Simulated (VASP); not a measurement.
Write the native input for VASP 6.6.1 that does the following.

| Quantity | Value |
| --- | --- |
| Task | single point |
| Functional | PBE |
| Potentials or basis | VASP PAW PBE potentials, release 64 (Pt, Se) |
| Cutoff | 520 eV |
| k mesh | 12 × 12 × 1 |
| Occupations | fermi-dirac, width 0.02 eV |
| Spin | no spin polarisation |
| Dipole correction | yes |
| Further INCAR settings | ALGO = Normal; EDIFF = 1e-06; NBANDS = 18 |

The structure of PtSe2 lies in POSCAR:

```
PtSe2
1.0
    3.6287314212      0.0000000000      0.0000000000
   -1.8143657106      3.1425735943      0.0000000000
    0.0000000000      0.0000000000     30.0620632936
Pt Se
1 2
Direct
    0.0000000000      0.0000000000      0.2993806484
    0.3333333333      0.6666666667      0.3445809370
    0.6666666667      0.3333333333      0.2541803597
```

This cell differs from its parent crystal: strain -2.0%.

These files were run (other wordings do the same):

INCAR

```
SYSTEM = PtSe2
PREC = Accurate
ENCUT = 520
EDIFF = 1E-6
ISMEAR = -1
SIGMA = 0.02
LREAL = .False.
LASPH = .True.
NELM = 100
ALGO = Normal
ISIF = 2
LWAVE = .False.
LCHARG = .False.
LDIPOL = .True.
IDIPOL = 3
DIPOL = 0.5 0.5 0.299
GGA = PE
NBANDS = 18
```

KPOINTS

```
Automatic mesh
0
Gamma
  12 12 1
  0 0 0
```

Potentials or basis: VASP PAW PBE potentials, release 64 (Pt, Se).

Command:

```console
$ cat potpaw_PBE.64/Pt/POTCAR potpaw_PBE.64/Se/POTCAR > POTCAR
$ mpirun -np 1 vasp_std > vasp.out
```

It gave:

```yaml
Largest_force: 0.214 eV/Å
Band_gap_on_the_k_mesh: 1.29 eV, indirect (least direct gap 1.61 eV)
```

Caveat: the cell differs from its parent crystal (strain -2.0%); spin-orbit coupling is left out, which moves the levels of the heavy elements.

It took 2.3 min on 1 thread of AMD EPYC 9R45 96-Core Processor (Zen 5), on a shared host, peak memory 0.46 GiB.
